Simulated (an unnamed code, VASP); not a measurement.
**One calculation of CdH2O2, two programs**

```
Cd H O
1.0
     3.45881    0.00000    0.00000
    -1.72941    2.99542    0.00000
     0.00000    0.00000    4.79648
Cd H O
1 2 2
Direct
  0.00000 0.00000 0.00000
  0.66667 0.33333 0.55096
  0.33333 0.66667 0.44904
  0.66667 0.33333 0.75937
  0.33333 0.66667 0.24063
```

Alike in both runs: task single point; functional PBEsol; k mesh 12 × 12 × 8; occupations gaussian, width 0.05 eV; no spin polarisation.

```csv
,VASP,unnamed code
version,VASP 6.6.1,unnamed code
potentials or method,"VASP PAW PBE potentials, release 64 (Cd, H, O)","scalar-relativistic, plane waves, PAW"
plane-wave cutoff (eV),520,420
valence electrons in the cell,26,34
```

|  | VASP | unnamed code | unnamed code less VASP |
| --- | --- | --- | --- |
| gap on the k mesh at the Fermi level (eV) | 1.55 | 1.57 | +0.014 |
| least direct gap on the mesh (eV) | 1.83 | 1.84 | +0.013 |
| pressure (GPa) | -1.9 | -2.7 | -0.81 |
| traceless stress, the component that is largest in VASP (GPa) | -5.92 | -6.19 | -0.270 |
| rms of the force components (eV/Å) | 0.391 | 0.426 | +0.0358 |

VASP's potentials were made for PBE, not for PBEsol. Atom by atom the forces differ by 0.041 eV/Å (rms over components). VASP's potentials hold 26 valence electrons a cell and the unnamed code's 34, so a difference there can come from the potentials and not from the codes.
